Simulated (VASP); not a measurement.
# Ca2Nb2O6F (Fd-3m) in VASP: electric field gradients with PBE

Aim: the electric field gradients of Ca2Nb2O6F with PBE.

Everything below comes from runs of VASP 6.6.1. Logs are shortened: lines on timing, memory, paths and dates and some standing lists are left out, and cuts for length are marked.

### 1 The cell of the first run

The structure is cubic, space group Fd-3m (No. 227). Conventional cell: a = 10.421 Å, b = 10.421 Å, c = 10.421 Å, α = 90.00°, β = 90.00°, γ = 90.00°. Ca (site symmetry -3m) has 2 F at 2.26 Å and 6 O at 2.82 Å within 3.0 Å. Nb (site symmetry -3m) has 6 O at 1.90 Å within 2.5 Å. Within 2.6 Å of O (site symmetry 2mm) lie 2 Nb at 1.90 Å and 4 O at 2.51 Å. F (site symmetry -43m) has 4 Ca at 2.26 Å within 3.0 Å.

### 2 Electric field gradients, PBE

File INCAR:

```
PREC = Accurate
ENCUT = 520
EDIFF = 1E-8
ISMEAR = -1
SIGMA = 0.05
LREAL = Auto
LASPH = True
NELM = 80
ALGO = Normal
ISIF = 2
LWAVE = False
LCHARG = False
GGA = PE
LEFG = True
NBANDS = 106
```

File KPOINTS:

```
regular mesh
0
Gamma
  5 5 5
```

File POSCAR:

```
Ca2Nb2O6F
1.0
    0.0000000000      5.2102500000      5.2102500000
    5.2102500000      0.0000000000      5.2102500000
    5.2102500000      5.2102500000      0.0000000000
Ca Nb O F
4 4 12 2
Direct
    0.1250000000      0.1250000000      0.1250000000
    0.6250000000      0.1250000000      0.1250000000
    0.1250000000      0.1250000000      0.6250000000
    0.1250000000      0.6250000000      0.1250000000
    0.6250000000      0.6250000000      0.6250000000
    0.1250000000      0.6250000000      0.6250000000
    0.6250000000      0.6250000000      0.1250000000
    0.6250000000      0.1250000000      0.6250000000
    0.6700000000      0.3300000000      0.3300000000
    0.5800000000      0.9200000000      0.5800000000
    0.3300000000      0.6700000000      0.6700000000
    0.9200000000      0.5800000000      0.9200000000
    0.3300000000      0.6700000000      0.3300000000
    0.5800000000      0.5800000000      0.9200000000
    0.6700000000      0.3300000000      0.6700000000
    0.9200000000      0.9200000000      0.5800000000
    0.5800000000      0.9200000000      0.9200000000
    0.3300000000      0.3300000000      0.6700000000
    0.9200000000      0.5800000000      0.5800000000
    0.6700000000      0.6700000000      0.3300000000
    0.0000000000      0.0000000000      0.0000000000
    0.2500000000      0.2500000000      0.2500000000
```

Potentials or basis: VASP PAW PBE potentials, release 64 (Ca_sv, Nb_sv, O, F).

Command:

```console
$ cat potpaw_PBE.64/Ca_sv/POTCAR potpaw_PBE.64/Nb_sv/POTCAR potpaw_PBE.64/O/POTCAR potpaw_PBE.64/F/POTCAR > POTCAR
$ mpirun -np 1 vasp_std > vasp.out
```

OUTCAR:

```text
PREC = Accurate
   ENCUT = 520
   EDIFF = 1E-8
   ISMEAR = -1
   LREAL = Auto
   LASPH = True
   NELM = 80
   ISIF = 2
   GGA = PE

 ion  position               nearest neighbor table
   1  0.125  0.125  0.125-  21 2.26  22 2.26
   2  0.625  0.125  0.125-  21 2.26  22 2.26
   3  0.125  0.125  0.625-  21 2.26  22 2.26
   4  0.125  0.625  0.125-  21 2.26  22 2.26
   5  0.625  0.625  0.625-  10 1.90  11 1.90  14 1.90  15 1.90  19 1.90  20 1.90
   6  0.125  0.625  0.625-  11 1.90  12 1.90  13 1.90  16 1.90  18 1.90  19 1.90
   7  0.625  0.625  0.125-   9 1.90  12 1.90  13 1.90  14 1.90  17 1.90  20 1.90
   8  0.625  0.125  0.625-   9 1.90  10 1.90  15 1.90  16 1.90  17 1.90  18 1.90
   9  0.670  0.330  0.330-   7 1.90   8 1.90
  10  0.580  0.920  0.580-   5 1.90   8 1.90
  11  0.330  0.670  0.670-   5 1.90   6 1.90
  12  0.920  0.580  0.920-   6 1.90   7 1.90
  13  0.330  0.670  0.330-   6 1.90   7 1.90
  14  0.580  0.580  0.920-   5 1.90   7 1.90
  15  0.670  0.330  0.670-   5 1.90   8 1.90
  16  0.920  0.920  0.580-   6 1.90   8 1.90
  17  0.580  0.920  0.920-   7 1.90   8 1.90
  18  0.330  0.330  0.670-   6 1.90   8 1.90
  19  0.920  0.580  0.580-   5 1.90   6 1.90
  20  0.670  0.670  0.330-   5 1.90   7 1.90
  21  0.000  0.000  0.000-   1 2.26   2 2.26   3 2.26   4 2.26
  22  0.250  0.250  0.250-   1 2.26   2 2.26   3 2.26   4 2.26

  LATTYP: Found a face centered cubic cell.
 ALAT       =    10.4205000000

  Lattice vectors:

 A1 = (   0.0000000000,   5.2102500000,   5.2102500000)
 A2 = (   5.2102500000,   0.0000000000,   5.2102500000)
 A3 = (   5.2102500000,   5.2102500000,   0.0000000000)

Analysis of symmetry for initial positions (statically):
=====================================================================
 Subroutine PRICEL returns:
 Original cell was already a primitive cell.

 Routine SETGRP: Setting up the symmetry group for a
 face centered cubic supercell.

 Subroutine GETGRP returns: Found 48 space group operations
 (whereof 24 operations were pure point group operations)
 out of a pool of 48 trial point group operations.

The static configuration has the point symmetry T_d .
 The point group associated with its full space group is O_h .

Analysis of symmetry for dynamics (positions and initial velocities):
=====================================================================
 Subroutine PRICEL returns:
 Original cell was already a primitive cell.

 Routine SETGRP: Setting up the symmetry group for a
 face centered cubic supercell.

 Subroutine GETGRP returns: Found 48 space group operations
 (whereof 24 operations were pure point group operations)
 out of a pool of 48 trial point group operations.

The dynamic configuration has the point symmetry T_d .
 The point group associated with its full space group is O_h .

 Subroutine INISYM returns: Found 48 space group operations
 (whereof 24 operations are pure point group operations),
 and found     1 'primitive' translations

----------------------------------------------------------------------------------------

                                     Primitive cell

  volume of cell :     282.8822

  direct lattice vectors                    reciprocal lattice vectors
     0.000000000  5.210250000  5.210250000    -0.095964685  0.095964685  0.095964685
     5.210250000  0.000000000  5.210250000     0.095964685 -0.095964685  0.095964685
     5.210250000  5.210250000  0.000000000     0.095964685  0.095964685 -0.095964685

  length of vectors
     7.368406213  7.368406213  7.368406213     0.166215710  0.166215710  0.166215710

  position of ions in fractional coordinates (direct lattice)
     0.125000000  0.125000000  0.125000000
     0.625000000  0.125000000  0.125000000
     0.125000000  0.125000000  0.625000000
     0.125000000  0.625000000  0.125000000
     0.625000000  0.625000000  0.625000000
     0.125000000  0.625000000  0.625000000
[... 14 lines left out ...]
     0.000000000  0.000000000  0.000000000
     0.250000000  0.250000000  0.250000000

  ion indices of the primitive-cell ions
[... 86 lines left out ...]
   ISIF   =      2    stress and relaxation
   ISYM   =      2    0-nonsym 1-usesym 2-fastsym
   POTIM  = 0.5000    time-step for ionic-motion
   TEBEG  =    0.0;   TEEND  =   0.0 temperature during run
   PSTRESS=    0.0 pullay stress
   NELECT =     178.0000    total number of electrons
   NUPDOWN=      -1.0000    fix difference up-down
   EMIN   =  10.00;   EMAX   =-10.00  energy-range for DOS
   EFERMI =   0.00;   METHOD = LEGACY
   ISMEAR =    -1;   SIGMA  =   0.05  broadening in eV -4-tet -1-fermi 0-gaus
   EFERMI_NEDOS =   21; number of points for ismear=-14 and -15
   IALGO  =     38    algorithm
   IMIX   =      4    mixing-type and parameters
     AMIX     =   0.40;   BMIX     =  1.00
     AMIX_MAG =   1.60;   BMIX_MAG =  1.00
  volume/ion in A,a.u.               =      12.86        86.77
  Fermi-wavevector in a.u.,A,eV,Ry     =   1.402855  2.651012 26.776314  1.968004
  Thomas-Fermi vector in A             =   2.525576
   LORBIT       =      0    0 simple, 1 ext, 2 COOP (PROOUT), +10 PAW based schemes
   GGA     = PE    functional components
   LHFCALC =     F    Hartree Fock is set to
   AEXX    =    0.0000 exact exchange contribution
   IVDW    =     0    specifies the selected vdW correction
   LEPSILON=     F    determine dielectric tensor
   LRPA    =     F    only Hartree local field effects (RPA)
 non-spin polarized calculation
  energy-cutoff  :      520.00
  volume of cell :      282.88
 maximum number of plane-waves:      7640
   NGX = 27   NGY = 27   NGZ = 27

 number of electron     178.0000014 magnetization

 Free energy of the ion-electron system (eV)
  ---------------------------------------------------
  ext. energy  EPLUGINS =         0.00000000
  ---------------------------------------------------
  free energy    TOTEN  =      -168.18546257 eV

  energy without entropy =     -168.03955162  energy(sigma->0) =     -168.11250709

 E-fermi :   8.2081     XC(G=0): -10.5580

 val. band max:        8.1983258299   @ k =   0.2000   0.2000   0.0000
 cond. band min:       8.2132251097   @ k =   0.4000   0.0000   0.0000
 fundamental gap:      0.0148992797
 Fermi energy:         8.2081074066

 k-point     1 :       0.0000    0.0000    0.0000
  band No.  band energies     occupation
      1     -49.0713      2.00000
      2     -49.0538      2.00000
      3     -49.0538      2.00000
      4     -49.0538      2.00000
      5     -35.7542      2.00000
      6     -35.7204      2.00000
[... 1029 lines left out ...]
    100       9.3350      0.00000
    101       9.4382      0.00000
 [bands above 101 left out]

------------------------ aborting loop because EDIFF is reached ----------------------------------------

  FORCE on cell =-STRESS in cart. coord.  units (eV):
  Direction    XX          YY          ZZ          XY          YZ          ZX
  --------------------------------------------------------------------------------------
  -------------------------------------------------------------------------------------
  Total       46.1835827     46.1835827     46.1835827      0.0000000      0.0000000     -0.0000000
  in kB      261.5727635    261.5727635    261.5727635      0.0000000      0.0000000     -0.0000000
  external PRESSURE =     261.5727635 kB  Pullay stress =       0.0000000 kB

 VOLUME and BASIS-vectors are now :
 -----------------------------------------------------------------------------
  energy-cutoff  :      520.00
  volume of cell :      282.88
      direct lattice vectors                 reciprocal lattice vectors
     0.000000000  5.210250000  5.210250000    -0.095964685  0.095964685  0.095964685
     5.210250000  0.000000000  5.210250000     0.095964685 -0.095964685  0.095964685
     5.210250000  5.210250000  0.000000000     0.095964685  0.095964685 -0.095964685

 POSITION                                       TOTAL-FORCE (eV/Angst)
 -----------------------------------------------------------------------------------
      1.30256      1.30256      1.30256         0.000000      0.000000     -0.000000
      1.30256      3.90769      3.90769         0.000000      0.000000     -0.000000
      3.90769      3.90769      1.30256         0.000000      0.000000     -0.000000
      3.90769      1.30256      3.90769         0.000000      0.000000     -0.000000
      6.51281      6.51281      6.51281         0.000000      0.000000     -0.000000
      6.51281      3.90769      3.90769         0.000000      0.000000     -0.000000
[... 14 lines left out ...]
      0.00000      0.00000      0.00000         0.000000      0.000000     -0.000000
      2.60513      2.60513      2.60513         0.000000      0.000000     -0.000000
 -----------------------------------------------------------------------------------
    total drift:                                0.000000      0.000000      0.000000

  FREE ENERGIE OF THE ION-ELECTRON SYSTEM (eV)
  ---------------------------------------------------
  free  energy   TOTEN  =      -168.1854625683 eV

  energy  without entropy=     -168.0395516176  energy(sigma->0) =     -168.11250709

 Electric field gradients (V/A^2)
---------------------------------------------------------------------
 ion       V_xx      V_yy      V_zz      V_xy      V_xz      V_yz
---------------------------------------------------------------------
   1      -0.000    -0.000    -0.000   -14.194   -14.194   -14.194
   2      -0.000     0.000     0.000    14.195    14.195   -14.194
   3       0.000     0.000    -0.000   -14.194    14.195    14.195
   4       0.000    -0.000     0.000    14.195   -14.194    14.195
   5      -0.000     0.000     0.000   -70.766   -70.766   -70.766
   6      -0.000     0.000     0.000    70.767    70.767   -70.767
[... 14 lines left out ...]
  21      -0.000     0.000    -0.000     0.003     0.003     0.003
  22      -0.000     0.000    -0.000     0.003     0.003     0.003
---------------------------------------------------------------------

 Electric field gradients after diagonalization (V/A^2)
 (convention: |V_zz| > |V_xx| > |V_yy|)
----------------------------------------------------------------------
 ion       V_xx      V_yy      V_zz     asymmetry (V_yy - V_xx)/ V_zz
----------------------------------------------------------------------
   1      14.194    14.194   -28.389       0.000
   2      14.195    14.194   -28.389       0.000
   3      14.195    14.194   -28.389       0.000
   4      14.195    14.194   -28.389       0.000
   5      70.766    70.766  -141.532       0.000
   6      70.767    70.767  -141.534       0.000
[... 14 lines left out ...]
  21      -0.003    -0.003     0.007       0.000
  22      -0.003    -0.003     0.007       0.000
----------------------------------------------------------------------

           NMR quadrupolar parameters

 Cq : quadrupolar parameter    Cq=e*Q*V_zz/h
 eta: asymmetry parameters     (V_yy - V_xx)/ V_zz
 Q  : nuclear electric quadrupole moment in mb (millibarn)
----------------------------------------------------------------------
 ion       Cq(MHz)       eta       Q (mb)
----------------------------------------------------------------------
   1      -0.069       0.000       1.000
   2      -0.069       0.000       1.000
   3      -0.069       0.000       1.000
   4      -0.069       0.000       1.000
   5      -0.342       0.000       1.000
   6      -0.342       0.000       1.000
[... 14 lines left out ...]
  21       0.000       0.000       1.000
  22       0.000       0.000       1.000
----------------------------------------------------------------------
```

Wall time 17 min (1 thread of Intel Xeon (Emerald Rapids), shared host); peak memory 0.55 GiB.

Results:

```yaml
Free_energy: -168.1855 eV
Pressure: 26.2 GPa
Largest_force: 4.206 eV/Å
Band_gap_on_the_k_mesh: zero (bands 89 and 90 overlap by 0.13 eV)
Largest_electric_field_gradient_by_atom: Ca -28.4; Nb -141.5; O -27.1; F +0.0 V/Å²
```

Forces in eV/Å, atoms in the order of the input:
```
Ca   0.000  0.000  0.000
Ca   0.000  0.000  0.000
Ca   0.000  0.000  0.000
Ca   0.000  0.000  0.000
Nb   0.000  0.000  0.000
Nb   0.000  0.000  0.000
Nb   0.000  0.000  0.000
Nb   0.000  0.000  0.000
O   -4.206  0.000  0.000
O    0.000 -4.206  0.000
O    4.206  0.000  0.000
O    0.000  4.206  0.000
O    0.000 -4.206  0.000
O    0.000  0.000 -4.206
O    0.000  4.206  0.000
O    0.000  0.000  4.206
O    4.206  0.000  0.000
O    0.000  0.000 -4.206
O   -4.206  0.000  0.000
O    0.000  0.000  4.206
F    0.000  0.000  0.000
F    0.000  0.000  0.000
```

Levels at points of the mesh, in eV from the Fermi level:
```tsv
k point	band 85	band 86	band 87	band 88	band 89	band 90	band 91	band 92	band 93	band 94
(0.00, 0.00, 0.00)	-4.59	-4.37	-4.37	-4.37	-0.31	-0.02	-0.02	0.10	0.10	0.10
```

Electric field gradients, principal values (V/Å²):
```tsv
atom	least	middle	greatest (by size)
1 Ca	14.194	14.194	-28.389
2 Ca	14.194	14.195	-28.389
3 Ca	14.194	14.195	-28.389
4 Ca	14.194	14.195	-28.389
5 Nb	70.766	70.766	-141.532
6 Nb	70.767	70.767	-141.534
7 Nb	70.767	70.767	-141.534
8 Nb	70.767	70.767	-141.534
9 O	10.889	16.196	-27.085
10 O	10.889	16.196	-27.085
11 O	10.889	16.196	-27.085
12 O	10.889	16.196	-27.085
13 O	10.889	16.196	-27.085
14 O	10.889	16.196	-27.085
15 O	10.889	16.196	-27.085
16 O	10.889	16.196	-27.085
17 O	10.889	16.196	-27.085
18 O	10.889	16.196	-27.085
19 O	10.889	16.196	-27.085
20 O	10.889	16.196	-27.085
21 F	-0.003	-0.003	0.007
22 F	-0.003	-0.003	0.007
```

Caveat: the cell stands under pressure; without QUAD_EFG the Cq values of the log hold for a quadrupole moment of 1 mb, not for the nuclei; forces of over 1 eV/Å act on the atoms, so gaps and moduli don't describe the material at rest.
